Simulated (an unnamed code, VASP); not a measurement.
SiC: VASP beside the unnamed code

```
CELL_PARAMETERS angstrom
2.95446 0.00000 0.00000
-1.47723 2.55863 0.00000
0.00000 0.00000 10.88291
ATOMIC_POSITIONS crystal
Si 0.66667 0.33333 0.93784
Si 0.33333 0.66667 0.43784
Si 0.00000 0.00000 0.68789
Si 0.00000 0.00000 0.18789
C 0.66667 0.33333 0.74980
C 0.33333 0.66667 0.24980
C 0.00000 0.00000 0.50046
C 0.00000 0.00000 0.00046
```

Change from the starting cell: strain -0.040 along x and y, +0.080 along z, atoms carried along.

Alike in both runs: task single point; functional r2SCAN; k mesh 12 × 12 × 4; occupations gaussian, width 0.05 eV; no spin polarisation.

|  | VASP | unnamed code |
| --- | --- | --- |
| version | VASP 6.6.1 | unnamed code |
| potentials or method | VASP PAW PBE potentials, release 64 (Si, C) | scalar-relativistic, plane waves, PAW |
| plane-wave cutoff (eV) | 520 | 500 |
| valence electrons in the cell | 32 | 32 |

|  | VASP | unnamed code | unnamed code less VASP |
| --- | --- | --- | --- |
| gap on the k mesh at the Fermi level (eV) | 1.87 | 1.86 | -0.007 |
| least direct gap on the mesh (eV) | 3.40 | 3.39 | -0.006 |
| pressure (GPa) | 5.2 | 5.4 | +0.19 |
| traceless stress, the component that is largest in VASP (GPa) | -42.34 | -42.09 | +0.245 |
| rms of the force components (eV/Å) | 0.269 | 0.273 | +0.0040 |

VASP's potentials were made for PBE, not for r2SCAN. Atom by atom the forces differ by 0.004 eV/Å (rms over components).

Run times:

|  | VASP | unnamed code |
| --- | --- | --- |
| wall time | not given | 10 s |
| run on | 1 core | 2 threads |
| processor | AMD EPYC 7R43 (Zen 3) | Intel Xeon Platinum 8375C (Ice Lake) |
| launch command | `mpirun -np 1 vasp_std > vasp.out` | `dft run input.yaml --threads 2 --pin off --max-ram 5120MiB --backend cpu --events-out ev --progress --plain --runs-dir out` |

Each run was timed once on a shared host, so it is rough. A run may also have computed things that aren't shown. The unnamed code was a development build.
